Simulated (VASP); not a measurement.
# Si in VASP: further runs, part 2 of 2

VASP 6.6.1. The steps go on from the part before.

### 6 Single point, LDA

INCAR

```
SYSTEM = Si
ALGO     = Normal         ! electronic algorithm
DIPOL    = 0.5 0.5 0.500
EDIFF    = 1E-6           ! SCF threshold, eV
ENCUT    = 520            ! plane-wave cutoff, eV
GGA      = CA             ! functional
IDIPOL   = 3            
ISIF     = 2              ! what is computed and relaxed
ISMEAR   = 0              ! smearing method
LASPH    = .TRUE.         ! aspherical terms in the spheres
LCHARG   = .FALSE.        ! write CHGCAR
LDIPOL   = .TRUE.       
LREAL    = .FALSE.        ! projectors in reciprocal space
LWAVE    = .FALSE.        ! write WAVECAR
NBANDS   = 11             ! bands
NELM     = 60             ! most SCF steps
PREC     = Accurate       ! precision mode
SIGMA    = 0.1            ! smearing width, eV
```

KPOINTS

```
k-points
0
G
  15 15 1
  0 0 0
```

POSCAR

```
Si
1.0
    3.7080000000      0.0000000000      0.0000000000
   -1.8540000000      3.2112221972      0.0000000000
    0.0000000000      0.0000000000     28.0000000000
Si
2
Direct
    0.3333333333      0.6666666667      0.5076607143
    0.6666666667      0.3333333333      0.4923392857
```

Potentials or basis: VASP PAW LDA potentials, release 64 (Si).

On the command line:

```bash
cat potpaw_LDA.64/Si/POTCAR > POTCAR
mpirun -np 1 vasp_std > vasp.out
```

OUTCAR:

```text
SYSTEM = Si
   EDIFF = 1E-6
   ENCUT = 520
   GGA = CA
   ISIF = 2
   ISMEAR = 0
   LASPH = .TRUE.
   LREAL = .FALSE.
   NELM = 60
   PREC = Accurate

 ion  position               nearest neighbor table
   1  0.333  0.667  0.508-   2 2.18   2 2.18   2 2.18
   2  0.667  0.333  0.492-   1 2.18   1 2.18   1 2.18

  LATTYP: Found a hexagonal cell.
 ALAT       =     3.7080000000
 C/A-ratio  =     7.5512405609

  Lattice vectors:

 A1 = (   3.7080000000,   0.0000000000,   0.0000000000)
 A2 = (  -1.8540000000,   3.2112221972,   0.0000000000)
 A3 = (   0.0000000000,   0.0000000000,  28.0000000000)

Analysis of symmetry for initial positions (statically):
=====================================================================
 Subroutine PRICEL returns:
 Original cell was already a primitive cell.

 Routine SETGRP: Setting up the symmetry group for a
 hexagonal supercell.

 Subroutine GETGRP returns: Found 12 space group operations
 (whereof 12 operations were pure point group operations)
 out of a pool of 24 trial point group operations.

The static configuration has the point symmetry D_3d.

Analysis of symmetry for dynamics (positions and initial velocities):
=====================================================================
 Subroutine PRICEL returns:
 Original cell was already a primitive cell.

 Routine SETGRP: Setting up the symmetry group for a
 hexagonal supercell.

 Subroutine GETGRP returns: Found 12 space group operations
 (whereof 12 operations were pure point group operations)
 out of a pool of 24 trial point group operations.

The dynamic configuration has the point symmetry D_3d.

 Subroutine INISYM returns: Found 12 space group operations
 (whereof 12 operations are pure point group operations),
 and found     1 'primitive' translations

----------------------------------------------------------------------------------------

                                     Primitive cell

  volume of cell :     333.4019

  direct lattice vectors                    reciprocal lattice vectors
     3.708000000  0.000000000  0.000000000     0.269687163  0.155703956  0.000000000
    -1.854000000  3.211222197  0.000000000     0.000000000  0.311407912  0.000000000
     0.000000000  0.000000000 28.000000000     0.000000000  0.000000000  0.035714286

  length of vectors
     3.708000000  3.708000000 28.000000000     0.311407912  0.311407912  0.035714286

  position of ions in fractional coordinates (direct lattice)
     0.333333333  0.666666667  0.507660714
     0.666666667  0.333333333  0.492339286

  ion indices of the primitive-cell ions
   primitive index   ion index
                 1           1
                 2           2

----------------------------------------------------------------------------------------

 KPOINTS: k-points

Automatic generation of k-mesh.
 Grid dimensions read from file:
 generate k-points for:   15   15    1

 Generating k-lattice:

  Cartesian coordinates                     Fractional coordinates (reciprocal lattice)
     0.017979144  0.010380264  0.000000000     0.066666667  0.000000000  0.000000000
     0.000000000  0.020760527  0.000000000     0.000000000  0.066666667  0.000000000
     0.000000000  0.000000000  0.035714286     0.000000000  0.000000000  1.000000000

  Length of vectors
     0.020760527  0.020760527  0.035714286

[... 41 lines left out ...]
   NGX,Y,Z   is equivalent  to a cutoff of  12.55, 12.55, 12.47 a.u.
   NGXF,Y,Z  is equivalent  to a cutoff of  25.11, 25.11, 24.94 a.u.
 SYSTEM =  Si
   PREC   = accura    normal or accurate (medium, high low for compatibility)
   ISTART =      0    job   : 0-new  1-cont  2-samecut
   ICHARG =      2    charge: 1-file 2-atom 10-const
   ISPIN  =      1    spin polarized calculation?
   LNONCOLLINEAR =      F non collinear calculations
   LSORBIT =      F    spin-orbit coupling
   LASPH  =      T    aspherical Exc in radial PAW
   ENCUT  =  520.0 eV  38.22 Ry    6.18 a.u.   6.89  6.89 52.06*2*pi/ulx,y,z
   NELM   =     60;   NELMIN=  2; NELMDL= -5     # of ELM steps
   EDIFF  = 0.1E-05   stopping-criterion for ELM
   LREAL  =      F    real-space projection
   EDIFFG = 0.1E-04   stopping-criterion for IOM
   NSW    =      0    number of steps for IOM
   IBRION =     -1    ionic relax: 0-MD 1-quasi-New 2-CG
   NFREE  =      0    steps in history (QN), initial steepest desc. (CG)
   ISIF   =      2    stress and relaxation
   ISYM   =      2    0-nonsym 1-usesym 2-fastsym
   POTIM  = 0.5000    time-step for ionic-motion
   TEBEG  =    0.0;   TEEND  =   0.0 temperature during run
   PSTRESS=    0.0 pullay stress
   NELECT =       8.0000    total number of electrons
   NUPDOWN=      -1.0000    fix difference up-down
   EMIN   =  10.00;   EMAX   =-10.00  energy-range for DOS
   EFERMI =   0.00;   METHOD = LEGACY
   ISMEAR =     0;   SIGMA  =   0.10  broadening in eV -4-tet -1-fermi 0-gaus
   EFERMI_NEDOS =   21; number of points for ismear=-14 and -15
   IALGO  =     38    algorithm
   IMIX   =      4    mixing-type and parameters
     AMIX     =   0.40;   BMIX     =  1.00
     AMIX_MAG =   1.60;   BMIX_MAG =  1.00
  volume/ion in A,a.u.               =     166.70      1124.95
  Fermi-wavevector in a.u.,A,eV,Ry     =   0.472189  0.892307  3.033583  0.222962
  Thomas-Fermi vector in A             =   1.465250
   LORBIT       =      0    0 simple, 1 ext, 2 COOP (PROOUT), +10 PAW based schemes
   GGA     = CA    functional components
   LHFCALC =     F    Hartree Fock is set to
   AEXX    =    0.0000 exact exchange contribution
   IVDW    =     0    specifies the selected vdW correction
   LEPSILON=     F    determine dielectric tensor
   LRPA    =     F    only Hartree local field effects (RPA)
 non-spin polarized calculation
 Gauss-broadening in eV      SIGMA  =   0.10
  energy-cutoff  :      520.00
  volume of cell :      333.40
 maximum number of plane-waves:      9021
 NGX is ok and might be reduce to    28
   NGX = 13   NGY = 13   NGZ =105

 number of electron       8.0000000 magnetization

 dipolmoment           0.000000      0.000000     -0.000000 electrons x Angstroem

 Free energy of the ion-electron system (eV)
  ---------------------------------------------------
  ext. energy  EPLUGINS =         0.00000000
  ---------------------------------------------------
  free energy    TOTEN  =       -10.31535607 eV

  energy without entropy =      -10.31435306  energy(sigma->0) =      -10.31485456

 E-fermi :  -3.4335     XC(G=0):  -1.6314

 val. band max:       -3.4334748468   @ k =   0.3333   0.3333   0.0000
 cond. band min:      -3.4334748436   @ k =   0.3333   0.3333   0.0000
 fundamental gap:      0.0000000032
 Fermi energy:        -3.4334748454

 k-point     1 :       0.0000    0.0000    0.0000
  band No.  band energies     occupation
      1     -15.0371      2.00000
      2      -6.9358      2.00000
      3      -4.5582      2.00000
      4      -4.5582      2.00000
      5      -1.0029      0.00000
      6      -0.4600      0.00000
      7      -0.2982      0.00000
      8      -0.2982      0.00000
      9       0.9855      0.00000
     10       1.2588      0.00000
     11       1.6780      0.00000
[... 309 lines left out ...]
 k-point    24 :       0.4000    0.2000    0.0000
  band No.  band energies     occupation
      1     -12.1296      2.00000
      2     -10.9117      2.00000
      3      -7.6987      2.00000
      4      -4.1081      2.00000
      5      -2.9199      0.00000
      6       0.2842      0.00000
      7       0.9850      0.00000
      8       2.8440      0.00000
      9       3.2613      0.00000
     10       4.9213      0.00000
     11       5.0247      0.00000

 [... further k-points ...]

------------------------ aborting loop because EDIFF is reached ----------------------------------------

 vacuum level on the upper side and lower side of the slab       (xc-potential included)        -0.007        -0.007

  FORCE on cell =-STRESS in cart. coord.  units (eV):
  Direction    XX          YY          ZZ          XY          YZ          ZX
  --------------------------------------------------------------------------------------
  -------------------------------------------------------------------------------------
  Total        3.1255825      3.1255825      0.1375701      0.0000000      0.0000000      0.0000000
  in kB       15.0201209     15.0201209      0.6610989      0.0000000      0.0000000      0.0000000
  external PRESSURE =      10.2337802 kB  Pullay stress =       0.0000000 kB

 VOLUME and BASIS-vectors are now :
 -----------------------------------------------------------------------------
  energy-cutoff  :      520.00
  volume of cell :      333.40
      direct lattice vectors                 reciprocal lattice vectors
     3.708000000  0.000000000  0.000000000     0.269687163  0.155703956  0.000000000
    -1.854000000  3.211222197  0.000000000     0.000000000  0.311407912  0.000000000
     0.000000000  0.000000000 28.000000000     0.000000000  0.000000000  0.035714286

 POSITION                                       TOTAL-FORCE (eV/Angst)
 -----------------------------------------------------------------------------------
     -0.00000      2.14081     14.21450         0.000000     -0.000000      0.329491
      1.85400      1.07041     13.78550        -0.000000      0.000000     -0.329491
 -----------------------------------------------------------------------------------
    total drift:                               -0.000000     -0.000000      0.000000

  FREE ENERGIE OF THE ION-ELECTRON SYSTEM (eV)
  ---------------------------------------------------
  free  energy   TOTEN  =       -10.3153560660 eV

  energy  without entropy=      -10.3143530623  energy(sigma->0) =      -10.31485456

 vacuum level on the upper side and lower side of the slab         1.263         1.263
```

It took 2.1 min on 1 thread of Intel Xeon Platinum 8259CL at 2.50GHz (Skylake/Cascade Lake), shared host; peak memory 0.34 GiB.

What came out:

```
Free energy            : -10.3154 eV
Largest force          : 0.329 eV/Å
Band gap on the k mesh : zero (filled and empty bands touch)
```

Forces on the atoms (eV/Å):
```
Si   0.000  0.000  0.329
Si   0.000  0.000 -0.329
```
